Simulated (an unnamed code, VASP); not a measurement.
CuI: VASP beside the unnamed code

INCAR

```
ALGO     = Normal         # electronic algorithm
EDIFF    = 1E-6           # SCF threshold, eV
ENCUT    = 520            # plane-wave cutoff, eV
GGA      = PE             # functional
ISIF     = 2              # what is computed and relaxed
ISMEAR   = -1             # smearing method
LASPH    = T              # aspherical terms in the spheres
LCHARG   = F              # write CHGCAR
LREAL    = F              # projectors in reciprocal space
LWAVE    = F              # write WAVECAR
NBANDS   = 16             # bands
NELM     = 80             # most SCF steps
PREC     = Accurate       # precision mode
SIGMA    = 0.02           # smearing width, eV
```

File KPOINTS:

```
k-points
0
Gamma
  8 8 8
```

Contents of POSCAR:

```
CuI
1.0
    0.0000000000      3.0120291147      3.0120291147
    3.0120291147      0.0000000000      3.0120291147
    3.0120291147      3.0120291147      0.0000000000
Cu I
1 1
Direct
    0.0000000000      0.0000000000      0.0000000000
    0.2500000000      0.2500000000      0.2500000000
```

Input for the unnamed code:

```yaml
crystal:
  lattice:
    - [0.0, 3.0120291147, 3.0120291147]
    - [3.0120291147, 0.0, 3.0120291147]
    - [3.0120291147, 3.0120291147, 0.0]
  atoms:
    - { symbol: Cu, position: [0.0, 0.0, 0.0] }
    - { symbol: I, position: [0.25, 0.25, 0.25] }
kpoints:
  mp_grid: { grid: [8, 8, 8] }
  band_path:
    path:
      - [0.0, 0.0, 0.0]
      - [-0.5, -0.5, 0.0]
      - [-0.375, -0.375, 0.25]
      - [-0.375, 0.0, 0.375]
      - [0.0, 0.0, 0.5]
      - [-0.5, -0.25, 0.25]
    npoints: 1
hamiltonian:
  xc: pbe
scf:
  occupations: { method: fermi_dirac, width: 0.02 }
  n_extra_bands: 4
output:
  forces: true
  stress: true
  eigenvalues: true
```

Alike in both runs: task single point; functional PBE; k mesh 8 × 8 × 8; occupations fermi-dirac, width 0.02 eV; no spin polarisation.

|  | VASP | unnamed code |
| --- | --- | --- |
| version | VASP 6.6.1 | unnamed code |
| potentials or method | VASP PAW PBE potentials, release 64 (Cu, I) | plane waves, PAW |
| plane-wave cutoff (eV) | 520 | 420 |
| valence electrons in the cell | 18 | 36 |

```tsv
	VASP	unnamed code	unnamed code less VASP
gap on the k mesh at the Fermi level (eV)	1.20	1.17	-0.023
pressure (GPa)	1.1	1.1	+0.01
```

VASP's potentials hold 18 valence electrons a cell and the unnamed code's 36, so a difference there can come from the potentials and not from the codes.

Neither program's run includes spin-orbit coupling.

Cost of the runs:

- unnamed code: 1.3 s of wall time on 4 threads of an AMD EPYC 7R43 (Zen 3), started by `dft run input.yaml --threads 4 --pin off --max-ram 4608MiB --backend cpu --events-out ev --progress --plain --runs-dir out`.

Each run was timed once on a host shared with other jobs, which can slow it. A time includes anything else that the run computed. The unnamed code was a development build. These times show the scale of the cost.
